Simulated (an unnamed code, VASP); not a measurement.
## One calculation of Li3SeF, two programs

The input INCAR:

```
SYSTEM = Li3SeF
ALGO = Normal
EDIFF = 1E-6
ENCUT = 520
GGA = PE
ISIF = 2
ISMEAR = 0
LASPH = .True.
LCHARG = .False.
LREAL = .False.
LWAVE = .False.
NBANDS = 19
NELM = 60
PREC = Accurate
SIGMA = 0.02
```

The input KPOINTS:

```
k-points
0
Gamma
  6 6 6
  0 0 0
```

File POSCAR:

```
Li3SeF
1.0
    3.9965616007      0.0000000000      0.0000000000
    0.0000000000      3.9965616007      0.0000000000
    0.0000000000      0.0000000000      3.9965616007
Li Se F
3 1 1
Direct
    0.5000000000      0.0000000000      0.0000000000
    0.0000000000      0.5000000000      0.0000000000
    0.0000000000      0.0000000000      0.5000000000
    0.5000000000      0.5000000000      0.5000000000
    0.0000000000      0.0000000000      0.0000000000
```

Input for the unnamed code:

```yaml
crystal:
  lattice:
    - [3.9965616007, 0.0, 0.0]
    - [0.0, 3.9965616007, 0.0]
    - [0.0, 0.0, 3.9965616007]
  atoms:
    - { symbol: Li, position: [0.5, 0.0, 0.0] }
    - { symbol: Li, position: [0.0, 0.5, 0.0] }
    - { symbol: Li, position: [0.0, 0.0, 0.5] }
    - { symbol: Se, position: [0.5, 0.5, 0.5] }
    - { symbol: F, position: [0.0, 0.0, 0.0] }
basis:
  ecutwfc: 420
kpoints:
  mp_grid: { grid: [6, 6, 6] }
  band_path:
    path:
      - [[0.0, 0.0, 0.0], [0.0, 0.5, 0.0], [0.5, 0.5, 0.0], [0.0, 0.0, 0.0], [0.5, 0.5, 0.5], [0.0, 0.5, 0.0]]
      - [[0.5, 0.5, 0.5], [0.5, 0.5, 0.0]]
    npoints: 14
hamiltonian:
  xc: pbe
scf:
  occupations: { method: gaussian, width: 0.02 }
  n_extra_bands: 12
output:
  forces: true
  stress: true
  eigenvalues: true
  populations: true
  dos: { projected: true, de: 0.02, nscf_kmesh: { grid: [9, 9, 9] } }
  bader: true
```

Alike in both runs: task single point; functional PBE; k mesh 6 × 6 × 6; occupations gaussian, width 0.02 eV; no spin polarisation.

|  | VASP | unnamed code |
| --- | --- | --- |
| version | VASP 6.6.1 | unnamed code |
| potentials or method | VASP PAW PBE potentials, release 64 (Li_sv, Se, F) | scalar-relativistic, plane waves, PAW |
| plane-wave cutoff (eV) | 520 | 420 |
| valence electrons in the cell | 22 | 32 |

|  | VASP | unnamed code | unnamed code less VASP |
| --- | --- | --- | --- |
| gap on the k mesh at the Fermi level (eV) | 3.76 | 3.74 | -0.017 |
| least direct gap on the mesh (eV) | 4.06 | 4.06 | -0.003 |

VASP's potentials hold 22 valence electrons a cell and the unnamed code's 32, so a difference there can come from the potentials and not from the codes.

Noted on VASP's run: the cutoff is under 1.25 times that of the potentials, so the pressure is a little rough.

Time and hardware:

- unnamed code: 27 s of wall time on 1 thread of an Arm Neoverse V1, started by `dft run input.yaml --threads 1 --pin off --max-ram 2048MiB --backend cpu --events-out ev --progress --plain --runs-dir out`.

Each run was timed once on a host shared with other jobs, which can slow it. A time includes anything else that the run computed. The unnamed code was a development build. These times show the scale of the cost.
